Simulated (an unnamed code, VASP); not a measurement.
## Two plane-wave programs on Ta

```
Ta
1.0
    -1.62780    1.62780    1.62780
     1.62780   -1.62780    1.62780
     1.62780    1.62780   -1.62780
Ta
1
Direct
  0.00000 0.00000 0.00000
```

Alike in both runs: functional LDA; k mesh 16 × 16 × 16; occupations fermi-dirac, width 0.15 eV; no spin polarisation.

The unnamed code relaxed the structure, and its values are those at the end. VASP's run is a single point on that final structure, the one shown.

|  | VASP | unnamed code |
| --- | --- | --- |
| version | VASP 6.6.1 | unnamed code |
| potentials or method | VASP PAW LDA potentials, release 64 (Ta_pv) | scalar-relativistic, plane waves, PAW |
| plane-wave cutoff (eV) | 500 | 420 |
| valence electrons in the cell | 11 | 13 |

|  | VASP | unnamed code | unnamed code less VASP |
| --- | --- | --- | --- |
| gap on the k mesh at the Fermi level (eV) | none | none | - |
| pressure (GPa) | 0.8 | 0.0 | -0.86 |

The unnamed code warns that its potentials were made for another functional, while VASP's fit it. LDA's correlation is that of Perdew and Zunger in VASP and of Perdew and Wang (1992) in the unnamed code. A gap of «none» marks a metal or a gap that the smearing closes. VASP's potentials hold 11 valence electrons a cell and the unnamed code's 13, so a difference there can come from the potentials and not from the codes.

Neither program's run includes spin-orbit coupling.

Run times:

- unnamed code: 1.9 s of wall time on 4 threads of an Arm Neoverse V2, started by `dft run input.yaml --threads 4 --pin off --max-ram 10240MiB --backend cpu --events-out ev --progress --plain --runs-dir out`.

Each time is that of a single run on a host shared with other jobs, which can slow it. The unnamed code's time covers its whole relaxation, of 4 steps. The unnamed code was a development build. These times show the scale of the cost.
